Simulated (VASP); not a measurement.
GaN, 4 atoms in the cell. The structure is hexagonal, space group P6_3mc (No. 186). Conventional cell: a = 3.180 Å, b = 3.180 Å, c = 5.166 Å, α = 90.00°, β = 90.00°, γ = 120.00°. Within 2.6 Å of Ga (site symmetry 3m) lie 4 N at 1.94 to 1.95 Å. N (site symmetry 3m) has 4 Ga at 1.94 to 1.95 Å within 2.6 Å. 

| Property | Result |
| --- | --- |
| Program | VASP 6.6.1 |
| Task | single point |
| Functional | LDA |
| Potentials or basis | VASP PAW LDA potentials, release 64 (Ga_d, N) |
| Cutoff | 600 eV |
| k mesh | 6 × 6 × 4 |
| Occupations | gaussian, width 0.01 eV |
| Spin | no spin polarisation |
| Dipole correction | no |
| Further INCAR settings | ALGO = Normal; EDIFF = 1e-06; NBANDS = 26 |

Potentials or basis: VASP PAW LDA potentials, release 64 (Ga_d, N).

Command:

```console
$ cat potpaw_LDA.64/Ga_d/POTCAR potpaw_LDA.64/N/POTCAR > POTCAR
$ mpirun -np 1 vasp_std > vasp.out
```

Hardware: 1 thread of Intel Xeon 8481C, on a shared host.

Problem. Estimate the wall time of this run.

Solution. Wall time 40 s on 1 thread of Intel Xeon 8481C, on a shared host, peak memory 0.16 GiB. Counts: scf iterations 18, k points 21.
